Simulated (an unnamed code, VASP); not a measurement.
**One calculation of GaAs, two programs**

Contents of INCAR:

```
SYSTEM = GaAs
PREC = Accurate
ENCUT = 500
EDIFF = 1E-6
ISMEAR = 0
SIGMA = 0.03
LREAL = .FALSE.
LASPH = .TRUE.
NELM = 120
ALGO = Normal
ISIF = 2
LWAVE = .FALSE.
LCHARG = .TRUE.
GGA = PE
LELF = .TRUE.
LVHAR = .TRUE.
NBANDS = 16
GGA_COMPAT = .FALSE.
```

File KPOINTS:

```
Automatic mesh
0
G
  10 10 10
  0 0 0
```

Contents of POSCAR:

```
GaAs
1.0
    0.0149816184      2.8317352951      2.8742408974
    2.9348209803     -0.0433991175      2.9326216333
    2.8918050646      2.8471001153     -0.0003832019
Ga As
1 1
Direct
   -0.0194547537      0.0105663458      0.0206205816
    0.7694547537      0.7394336542      0.7293794184
```

Input for the unnamed code:

```yaml
crystal:
  lattice:
    - [0.0149816184, 2.8317352951, 2.8742408974]
    - [2.9348209803, -0.0433991175, 2.9326216333]
    - [2.8918050646, 2.8471001153, -0.0003832019]
  atoms:
    - { symbol: Ga, position: [-0.0194547537, 0.0105663458, 0.0206205816] }
    - { symbol: As, position: [0.7694547537, 0.7394336542, 0.7293794184] }
basis:
  ecutwfc: 420
kpoints:
  mp_grid: { grid: [10, 10, 10] }
hamiltonian:
  xc: pbe
scf:
  occupations: { method: gaussian, width: 0.03 }
output:
  forces: true
  stress: true
  eigenvalues: true
```

Change from the starting cell: all atoms moved at random, sigma 0.1 Å a component, cell strained at random, sigma 0.01.

Alike in both runs: task single point; functional PBE; k mesh 10 × 10 × 10; occupations gaussian, width 0.03 eV; no spin polarisation.

|  | VASP | unnamed code |
| --- | --- | --- |
| version | VASP 6.6.1 | unnamed code |
| potentials or method | VASP PAW PBE potentials, release 64 (Ga_d, As) | scalar-relativistic, plane waves, PAW |
| plane-wave cutoff (eV) | 500 | 420 |
| valence electrons in the cell | 18 | 28 |

The unnamed code gave:

| Property | Result |
| --- | --- |
| gap on the k mesh at the Fermi level (eV) | 0.04 |
| least direct gap on the mesh (eV) | 0.48 |
| pressure (GPa) | -0.3 |
| traceless stress, the component that is largest in VASP (GPa) | -2.31 |
| rms of the force components (eV/Å) | 0.874 |

Q: Estimate VASP's values.

A: gap on the k mesh at the Fermi level (eV): 0.04; least direct gap on the mesh (eV): 0.48; pressure (GPa): -0.2; traceless stress, the component that is largest in VASP (GPa): -2.35; rms of the force components (eV/Å): 0.880.

Atom by atom the forces differ by 0.006 eV/Å (rms over components). The functional is the same, so the differences come from potentials, cutoffs and numerics. VASP's potentials hold 18 valence electrons a cell and the unnamed code's 28, so a difference there can come from the potentials and not from the codes.

Cost of the runs:

- unnamed code: 25 s of wall time on 2 threads of an Intel Xeon Platinum 8488C (Sapphire Rapids), started by `dft run input.yaml --threads 2 --pin off --max-ram 5120MiB --backend cpu --events-out ev --progress --plain --runs-dir out`.

Each run was timed once on a shared host, so it is rough. A run may also have computed things that aren't shown. The unnamed code was a development build.
